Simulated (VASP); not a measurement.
# Mo in VASP: further runs, part 2 of 2

VASP 6.6.1. The steps go on from the part before.

**5. Single point, PBEsol (strained)**

The input, INCAR:

```
SYSTEM = Mo
ALGO = Fast
EDIFF = 1E-6
ENCUT = 520
GGA = PS
ISIF = 2
ISMEAR = 0
LASPH = .TRUE.
LCHARG = .FALSE.
LREAL = .FALSE.
LWAVE = .FALSE.
NBANDS = 13
NELM = 60
PREC = Accurate
SIGMA = 0.1
```

The input, KPOINTS:

```
k-points
0
G
  16 16 16
  0 0 0
```

The input, POSCAR:

```
Mo
1.0
   -1.6540273500      1.6565409500      1.6166061300
    1.6202194300     -1.6565409500      1.5827982100
    1.6540273500      1.6565409500     -1.6166061300
Mo
1
Direct
    0.0000000000      0.0000000000      0.0000000000
```

Potentials or basis: VASP PAW PBE potentials, release 64 (Mo_sv).

Run with:

```
$ cat potpaw_PBE.64/Mo_sv/POTCAR > POTCAR
$ mpirun -np 1 vasp_std > vasp.out
```

OUTCAR:

```text
SYSTEM = Mo
   EDIFF = 1E-6
   ENCUT = 520
   GGA = PS
   ISIF = 2
   ISMEAR = 0
   LASPH = .TRUE.
   LREAL = .FALSE.
   NELM = 60
   PREC = Accurate

 ion  position               nearest neighbor table
   1  0.000  0.000  0.000-

  LATTYP: Found a base centered monoclinic cell.
 ALAT       =     4.5300601210
 B/A-ratio  =     0.7313549515
 C/A-ratio  =     0.7063003300
 COS(beta)  =    -0.6912005575
[... 567 lines left out ...]
     10      12.5011      0.00000
     11      25.6642      0.00000
     12      26.0017      0.00000
     13      26.4752      0.00000

 [... further k-points ...]

------------------------ aborting loop because EDIFF is reached ----------------------------------------

  FORCE on cell =-STRESS in cart. coord.  units (eV):
  Direction    XX          YY          ZZ          XY          YZ          ZX
  --------------------------------------------------------------------------------------
  -------------------------------------------------------------------------------------
  Total       -2.9399865     -3.2451712     -2.3245335     -0.0000000     -0.0000000      0.1414062
  in kB     -271.4692186   -299.6490271   -214.6401999     -0.0000000     -0.0000000     13.0570137
  external PRESSURE =    -261.9194819 kB  Pullay stress =       0.0000000 kB

 VOLUME and BASIS-vectors are now :
 -----------------------------------------------------------------------------
  energy-cutoff  :      520.00
  volume of cell :       17.35
      direct lattice vectors                 reciprocal lattice vectors
    -1.654027350  1.656540950  1.616606130     0.003227642  0.301833770  0.312592287
     1.620219430 -1.656540950  1.582798210     0.308674722  0.000000000  0.315819929
     1.654027350  1.656540950 -1.616606130     0.305447081  0.301833770  0.003227642

 POSITION                                       TOTAL-FORCE (eV/Angst)
 -----------------------------------------------------------------------------------
      0.00000      0.00000      0.00000        -0.000000     -0.000000     -0.000000
 -----------------------------------------------------------------------------------
    total drift:                               -0.000000     -0.000000      0.000000

  FREE ENERGIE OF THE ION-ELECTRON SYSTEM (eV)
  ---------------------------------------------------
  free  energy   TOTEN  =       -11.5907328036 eV

  energy  without entropy=      -11.5876783446  energy(sigma->0) =      -11.58920557
```

OSZICAR:

```text
N       E                     dE             d eps       ncg     rms          rms(c)
DAV:   1     0.907314743181E+02    0.90731E+02   -0.79615E+03 28707   0.109E+03
DAV:   2    -0.112816884889E+02   -0.10201E+03   -0.98298E+02 33078   0.306E+02
DAV:   3    -0.124676981289E+02   -0.11860E+01   -0.11816E+01 31763   0.328E+01
DAV:   4    -0.124704680954E+02   -0.27700E-02   -0.27699E-02 32023   0.194E+00
DAV:   5    -0.124704868936E+02   -0.18798E-04   -0.18798E-04 32348   0.143E-01    0.126E+01
RMM:   6    -0.116859926723E+02    0.78449E+00   -0.97652E-01 28624   0.884E+00    0.300E+00
RMM:   7    -0.115957958126E+02    0.90197E-01   -0.22843E-01 29294   0.412E+00    0.140E+00
RMM:   8    -0.115913318923E+02    0.44639E-02   -0.14186E-02 31382   0.130E+00    0.192E-01
RMM:   9    -0.115907503323E+02    0.58156E-03   -0.14342E-03 31910   0.372E-01    0.389E-02
RMM:  10    -0.115907333637E+02    0.16969E-04   -0.28904E-04 32484   0.171E-01    0.452E-02
RMM:  11    -0.115907330145E+02    0.34924E-06   -0.26195E-05 32121   0.625E-02    0.466E-03
RMM:  12    -0.115907328036E+02    0.21087E-06   -0.39699E-06 28360   0.252E-02
   1 F= -.11590733E+02 E0= -.11589206E+02  d E =-.305446E-02
```

stdout:

```text
POSCAR found type information on POSCAR Mo
 POSCAR found :  1 types and       1 ions
 scaLAPACK will be used
 -----------------------------------------------------------------------------
|                                                                             |
|                                                                             |
|     You enforced a specific xc type in the INCAR file but a different       |
|     I HOPE YOU KNOW WHAT YOU ARE DOING!                                     |
|                                                                             |
 -----------------------------------------------------------------------------

 LDA part: xc-table for (Slater+PW92), standard interpolation
 POSCAR, INCAR and KPOINTS ok, starting setup
 FFT: planning ... GRIDC
 FFT: planning ... GRID_SOFT
 FFT: planning ... GRID
 WAVECAR not read
 entering main loop
WARNING in EDDRMM: call to ZHEGV failed, returncode =   8  4     13
```

Run time: 2.1 min. Hardware: 1 thread of Oxide Virtual Turin-like, shared host; peak memory 0.3 GiB.

What came out:

* Free energy: -11.5907 eV
* Pressure: -26.2 GPa
* Band gap on the k mesh: zero (bands 7 and 8 overlap by 4.36 eV)

Caveat: the cell differs from its parent crystal (strained); the stress differs along the axes, from -30 to -21 GPa; the PAW data sets were made with another functional, which shifts forces and pressure a little.

**6. The runs side by side**

| level | cell | k mesh | smearing | gap on the mesh (eV) | pressure (GPa) |
| --- | --- | --- | --- | --- | --- |
| PBEsol | a = 2.710, b = 2.710, c = 4.426 Å, angles 90.0, 90.0, 109.5°, 2 atoms, atomic positions A | 24 × 24 × 14 | gaussian 0.15 eV | none | 0.6 |
| r2SCAN | a = 2.815 Å, angles 109.5°, 1 atom, atomic positions B | 18 × 18 × 18 | gaussian 0.1 eV | none | -20.2 |
| PBEsol | a = 2.805 Å, angles 107.9, 110.3, 110.3°, 1 atom, atomic positions B | 16 × 16 × 16 | gaussian 0.1 eV | none | -22.6 |
| PBEsol | a = 2.845, b = 2.806 Å, angles 109.2, 108.8, 111.0°, 1 atom, atomic positions B | 16 × 16 × 16 | gaussian 0.1 eV | none | -26.2 |

Alike in all rows: task single point; potentials or basis VASP PAW PBE potentials, release 64 (Mo_sv); no spin polarisation; cutoff (eV) 520.

Caveats: the PAW data sets were made with another functional, which shifts forces and pressure a little; the cell stands under tension (at least some runs); the stress differs along the axes, from -28 to -20 GPa (at least some runs); the stress differs along the axes, from -30 to -21 GPa (at least some runs).

Total energies depend on the potentials used, so only differences within one code and one set of settings carry meaning.
